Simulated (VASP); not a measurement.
# NbH (I4/mmm) in VASP: notebook

Aim: see how the results for NbH move with the level of theory and the settings. Levels: LDA, r2SCAN+D4, r2SCAN. Tasks: single point.

All numbers are computed with VASP 6.6.1; they aren't measurements. Logs are shortened: lines on timing, memory, paths and dates and some standing lists are left out, and cuts for length are marked.

### Step 1. The cell of the first run

The structure is tetragonal, space group I4/mmm (No. 139). The conventional cell has a = 3.140 Å, b = 3.140 Å, c = 3.926 Å, α = 90.00°, β = 90.00°, γ = 90.00°. Nb (site symmetry 4/mmm) has 6 H at 1.96 to 2.22 Å within 2.6 Å. Within 2.6 Å of H (site symmetry 4/mmm) lie 6 Nb at 1.96 to 2.22 Å.

### Step 2. Single point, LDA

The input, INCAR:

```
PREC = Accurate
ENCUT = 500
EDIFF = 1E-6
ISMEAR = -1
SIGMA = 0.15
LREAL = False
LASPH = True
NELM = 120
ALGO = Normal
ISIF = 2
LWAVE = False
LCHARG = False
NBANDS = 14
GGA_COMPAT = False
```

The input, KPOINTS:

```
Automatic mesh
0
Gamma
  12 12 12
```

The input, POSCAR:

```
NbH
1.0
   -1.5699942901      1.5699942901      1.9629950248
    1.5699942901     -1.5699942901      1.9629950248
    1.5699942901      1.5699942901     -1.9629950248
Nb H
1 1
Direct
    0.0000000000      0.0000000000      0.0000000000
    0.5000000000      0.5000000000      0.0000000000
```

Potentials or basis: VASP PAW LDA potentials, release 64 (Nb_sv, H).

Launch:

```sh
cat potpaw_LDA.64/Nb_sv/POTCAR potpaw_LDA.64/H/POTCAR > POTCAR
mpirun -np 1 vasp_std > vasp.out
```

OUTCAR:

```text
PREC = Accurate
   ENCUT = 500
   EDIFF = 1E-6
   ISMEAR = -1
   LREAL = False
   LASPH = True
   NELM = 120
   ISIF = 2

 ion  position               nearest neighbor table
   1  0.000  0.000  0.000-   2 1.96   2 1.96
   2  0.500  0.500  0.000-   1 1.96   1 1.96

  LATTYP: Found a body centered tetragonal cell.
 ALAT       =     3.1399885802
 C/A-ratio  =     1.2503198497

  Lattice vectors:

 A1 = (  -1.5699942901,   1.5699942901,   1.9629950248)
 A2 = (   1.5699942901,  -1.5699942901,   1.9629950248)
 A3 = (   1.5699942901,   1.5699942901,  -1.9629950248)

Analysis of symmetry for initial positions (statically):
=====================================================================
 Subroutine PRICEL returns:
 Original cell was already a primitive cell.

 Routine SETGRP: Setting up the symmetry group for a
 body centered tetragonal supercell.

 Subroutine GETGRP returns: Found 16 space group operations
 (whereof 16 operations were pure point group operations)
 out of a pool of 16 trial point group operations.

The static configuration has the point symmetry D_4h.

Analysis of symmetry for dynamics (positions and initial velocities):
=====================================================================
 Subroutine PRICEL returns:
 Original cell was already a primitive cell.

 Routine SETGRP: Setting up the symmetry group for a
 body centered tetragonal supercell.

 Subroutine GETGRP returns: Found 16 space group operations
 (whereof 16 operations were pure point group operations)
 out of a pool of 16 trial point group operations.

The dynamic configuration has the point symmetry D_4h.

 Subroutine INISYM returns: Found 16 space group operations
 (whereof 16 operations are pure point group operations),
 and found     1 'primitive' translations

----------------------------------------------------------------------------------------

                                     Primitive cell

  volume of cell :      19.3542

  direct lattice vectors                    reciprocal lattice vectors
    -1.569994290  1.569994290  1.962995025     0.000000000  0.318472496  0.254712821
     1.569994290 -1.569994290  1.962995025     0.318472496  0.000000000  0.254712821
     1.569994290  1.569994290 -1.962995025     0.318472496  0.318472496  0.000000000

  length of vectors
     2.963631828  2.963631828  2.963631828     0.407803080  0.407803080  0.450388123

  position of ions in fractional coordinates (direct lattice)
     0.000000000  0.000000000  0.000000000
     0.500000000  0.500000000  0.000000000

  ion indices of the primitive-cell ions
   primitive index   ion index
                 1           1
                 2           2

----------------------------------------------------------------------------------------

 KPOINTS: Automatic mesh

Automatic generation of k-mesh.
 Grid dimensions read from file:
 generate k-points for:   12   12   12

 Generating k-lattice:

  Cartesian coordinates                     Fractional coordinates (reciprocal lattice)
     0.000000000  0.026539375  0.021226068     0.083333333 -0.000000000  0.000000000
     0.026539375  0.000000000  0.021226068    -0.000000000  0.083333333  0.000000000
     0.026539375  0.026539375  0.000000000     0.000000000  0.000000000  0.083333333

  Length of vectors
     0.033983590  0.033983590  0.037532344

  Shift w.r.t. Gamma in fractional coordinates (k-lattice)
     0.000000000  0.000000000  0.000000000

 Subroutine IBZKPT returns following result:
 ===========================================

 Found    163 irreducible k-points:

 Following reciprocal coordinates:
            Coordinates               Weight
  0.000000  0.000000  0.000000      1.000000
  0.083333 -0.000000  0.000000      8.000000
  0.166667  0.000000  0.000000      8.000000
  0.250000  0.000000 -0.000000      8.000000
  0.333333  0.000000 -0.000000      8.000000
  0.416667  0.000000  0.000000      8.000000
[... 16 lines left out ...]
  0.500000  0.166667 -0.000000     16.000000
 -0.416667  0.166667  0.000000     16.000000
 [... further k-points ...]
   k-points           NKPTS =    163   k-points in BZ     NKDIM =    163   number of bands    NBANDS=     14
   number of dos      NEDOS =    301   number of ions     NIONS =      2
   total plane-waves  NPLWV =  13824
   dimension x,y,z NGX =    24 NGY =   24 NGZ =   24
   dimension x,y,z NGXF=    48 NGYF=   48 NGZF=   48
   ions per type =               1   1
   NGX,Y,Z   is equivalent  to a cutoff of  13.46, 13.46, 13.46 a.u.
   NGXF,Y,Z  is equivalent  to a cutoff of  26.93, 26.93, 26.93 a.u.
 SYSTEM =  unknown system
   PREC   = accura    normal or accurate (medium, high low for compatibility)
   ISTART =      0    job   : 0-new  1-cont  2-samecut
   ICHARG =      2    charge: 1-file 2-atom 10-const
   ISPIN  =      1    spin polarized calculation?
   LNONCOLLINEAR =      F non collinear calculations
   LSORBIT =      F    spin-orbit coupling
   LASPH  =      T    aspherical Exc in radial PAW
   ENCUT  =  500.0 eV  36.75 Ry    6.06 a.u.   5.40  5.40  5.40*2*pi/ulx,y,z
   NELM   =    120;   NELMIN=  2; NELMDL= -5     # of ELM steps
   EDIFF  = 0.1E-05   stopping-criterion for ELM
   LREAL  =      F    real-space projection
   EDIFFG = 0.1E-04   stopping-criterion for IOM
   NSW    =      0    number of steps for IOM
   IBRION =     -1    ionic relax: 0-MD 1-quasi-New 2-CG
   NFREE  =      0    steps in history (QN), initial steepest desc. (CG)
   ISIF   =      2    stress and relaxation
   ISYM   =      2    0-nonsym 1-usesym 2-fastsym
   POTIM  = 0.5000    time-step for ionic-motion
   TEBEG  =    0.0;   TEEND  =   0.0 temperature during run
   PSTRESS=    0.0 pullay stress
   NELECT =      14.0000    total number of electrons
   NUPDOWN=      -1.0000    fix difference up-down
   EMIN   =  10.00;   EMAX   =-10.00  energy-range for DOS
   EFERMI =   0.00;   METHOD = LEGACY
   ISMEAR =    -1;   SIGMA  =   0.15  broadening in eV -4-tet -1-fermi 0-gaus
   EFERMI_NEDOS =   21; number of points for ismear=-14 and -15
   IALGO  =     38    algorithm
   IMIX   =      4    mixing-type and parameters
     AMIX     =   0.40;   BMIX     =  1.00
     AMIX_MAG =   1.60;   BMIX_MAG =  1.00
  volume/ion in A,a.u.               =       9.68        65.30
  Fermi-wavevector in a.u.,A,eV,Ry     =   1.469577  2.777098 29.383918  2.159657
  Thomas-Fermi vector in A             =   2.584938
   LORBIT       =      0    0 simple, 1 ext, 2 COOP (PROOUT), +10 PAW based schemes
   GGA     = CA    functional components
   LHFCALC =     F    Hartree Fock is set to
   AEXX    =    0.0000 exact exchange contribution
   IVDW    =     0    specifies the selected vdW correction
   LEPSILON=     F    determine dielectric tensor
   LRPA    =     F    only Hartree local field effects (RPA)
 non-spin polarized calculation
  energy-cutoff  :      500.00
  volume of cell :       19.35
 maximum number of plane-waves:       506
 NGX is ok and might be reduce to    24

 number of electron      14.0000000 magnetization

 Free energy of the ion-electron system (eV)
  ---------------------------------------------------
  ext. energy  EPLUGINS =         0.00000000
  ---------------------------------------------------
  free energy    TOTEN  =       -15.20253841 eV

  energy without entropy =      -15.12410051  energy(sigma->0) =      -15.16331946

 E-fermi :  11.5695     XC(G=0): -12.8974

 val. band max:       11.5663511118   @ k =  -0.0833   0.3333   0.0833
 cond. band min:      11.5882442931   @ k =  -0.1667  -0.4167   0.0833
 fundamental gap:      0.0218931813
 Fermi energy:        11.5695030703

 k-point     1 :       0.0000    0.0000    0.0000
  band No.  band energies     occupation
      1     -43.1135      2.00000
      2     -18.7798      2.00000
      3     -18.7314      2.00000
      4     -18.7314      2.00000
      5       1.8200      2.00000
      6      10.8833      1.97959
      7      10.8833      1.97959
      8      12.1967      0.03010
      9      12.6856      0.00117
     10      13.6498      0.00000
     11      21.9462      0.00000
     12      23.0883      0.00000
     13      24.2813      0.00000
     14      24.2813      0.00000

 k-point     2 :       0.0833   -0.0000    0.0000
  band No.  band energies     occupation
      1     -43.1010      2.00000
      2     -18.8464      2.00000
      3     -18.7557      2.00000
      4     -18.7479      2.00000
      5       2.0524      2.00000
      6      10.8126      1.98721
      7      10.9719      1.96347
      8      12.1431      0.04275
      9      12.6295      0.00170
     10      13.5098      0.00000
     11      20.8948      0.00000
     12      23.5801      0.00000
     13      24.7542      0.00000
     14      25.1746      0.00000

 k-point     3 :       0.1667    0.0000    0.0000
  band No.  band energies     occupation
      1     -43.0667      2.00000
      2     -19.0748      2.00000
      3     -18.7926      2.00000
      4     -18.7706      2.00000
      5       2.7069      2.00000
      6      10.4223      1.99905
      7      11.0137      1.95201
      8      12.1135      0.05184
      9      12.7626      0.00070
     10      13.3599      0.00001
     11      19.3369      0.00000
     12      24.8144      0.00000
     13      26.0642      0.00000
     14      26.8207      0.00000

 k-point     4 :       0.2500    0.0000   -0.0000
  band No.  band energies     occupation
      1     -43.0196      2.00000
      2     -19.3816      2.00000
      3     -18.8530      2.00000
      4     -18.7850      2.00000
      5       3.6662      2.00000
      6       9.6695      1.99999
      7      10.7310      1.99256
      8      12.0591      0.07367
      9      13.4855      0.00001
     10      13.6043      0.00000
     11      18.2129      0.00000
     12      25.8431      0.00000
     13      27.9739      0.00000
     14      28.3918      0.00000

 k-point     5 :       0.3333    0.0000   -0.0000
  band No.  band energies     occupation
      1     -42.9719      2.00000
      2     -19.6778      2.00000
      3     -18.9126      2.00000
      4     -18.7987      2.00000
      5       4.7763      2.00000
      6       8.7884      2.00000
      7      10.3474      1.99942
      8      11.8310      0.29777
      9      14.2100      0.00000
     10      14.5872      0.00000
     11      17.8839      0.00000
[... 276 lines left out ...]
 k-point    22 :       0.4167    0.1667    0.0000
  band No.  band energies     occupation
      1     -42.9086      2.00000
      2     -19.8539      2.00000
      3     -19.1379      2.00000
      4     -18.8842      2.00000
      5       5.9710      2.00000
      6       7.8351      2.00000
      7      10.1996      1.99978
      8      11.8573      0.25610
      9      14.9066      0.00000
     10      16.2552      0.00000
     11      19.9445      0.00000
     12      21.2063      0.00000
     13      26.0165      0.00000
     14      28.3895      0.00000

 k-point    23 :       0.5000    0.1667   -0.0000
  band No.  band energies     occupation
      1     -42.9153      2.00000
      2     -19.8175      2.00000
      3     -19.1040      2.00000
      4     -18.9038      2.00000
      5       5.5115      2.00000
      6       8.0415      2.00000
      7      10.2619      1.99967
      8      12.0288      0.08941
      9      15.3100      0.00000
     10      15.8281      0.00000
     11      19.7345      0.00000
     12      21.3140      0.00000
     13      26.7197      0.00000
     14      28.0888      0.00000

 k-point    24 :      -0.4167    0.1667    0.0000
  band No.  band energies     occupation
      1     -42.9426      2.00000
      2     -19.6776      2.00000
      3     -19.0348      2.00000
      4     -18.9069      2.00000
      5       4.7446      2.00000
      6       8.6119      2.00000
      7      10.1983      1.99979
      8      12.1979      0.02986
      9      14.8893      0.00000
     10      15.2486      0.00000
     11      19.2394      0.00000
     12      23.1482      0.00000
     13      27.0060      0.00000
     14      28.7142      0.00000

 [... further k-points ...]

------------------------ aborting loop because EDIFF is reached ----------------------------------------

  FORCE on cell =-STRESS in cart. coord.  units (eV):
  Direction    XX          YY          ZZ          XY          YZ          ZX
  --------------------------------------------------------------------------------------
  -------------------------------------------------------------------------------------
  Total       -0.0306522     -0.0306522     -0.0225095      0.0000000     -0.0000000      0.0000000
  in kB       -2.5374489     -2.5374489     -1.8633810      0.0000000     -0.0000000      0.0000000
  external PRESSURE =      -2.3127596 kB  Pullay stress =       0.0000000 kB

 VOLUME and BASIS-vectors are now :
 -----------------------------------------------------------------------------
  energy-cutoff  :      500.00
  volume of cell :       19.35
      direct lattice vectors                 reciprocal lattice vectors
    -1.569994290  1.569994290  1.962995025     0.000000000  0.318472496  0.254712821
     1.569994290 -1.569994290  1.962995025     0.318472496  0.000000000  0.254712821
     1.569994290  1.569994290 -1.962995025     0.318472496  0.318472496  0.000000000

 POSITION                                       TOTAL-FORCE (eV/Angst)
 -----------------------------------------------------------------------------------
      0.00000      0.00000      0.00000        -0.000000     -0.000000     -0.000000
      0.00000      0.00000      1.96300         0.000000      0.000000      0.000000
 -----------------------------------------------------------------------------------
    total drift:                               -0.000000      0.000000      0.000000

  FREE ENERGIE OF THE ION-ELECTRON SYSTEM (eV)
  ---------------------------------------------------
  free  energy   TOTEN  =       -15.2025384134 eV

  energy  without entropy=      -15.1241005117  energy(sigma->0) =      -15.16331946
```

Run time: 25 s. Hardware: 1 thread of AMD EPYC 9R45 (Zen 5), shared host; peak memory 0.13 GiB.

What came out:

- Free energy: -15.2025 eV
- Pressure: -0.2 GPa
- Band gap on the k mesh: zero (bands 7 and 8 overlap by 4.40 eV)

[end of part 1 of 2]

The gap in the log of VASP goes by the Fermi energy; the results here count the filled bands.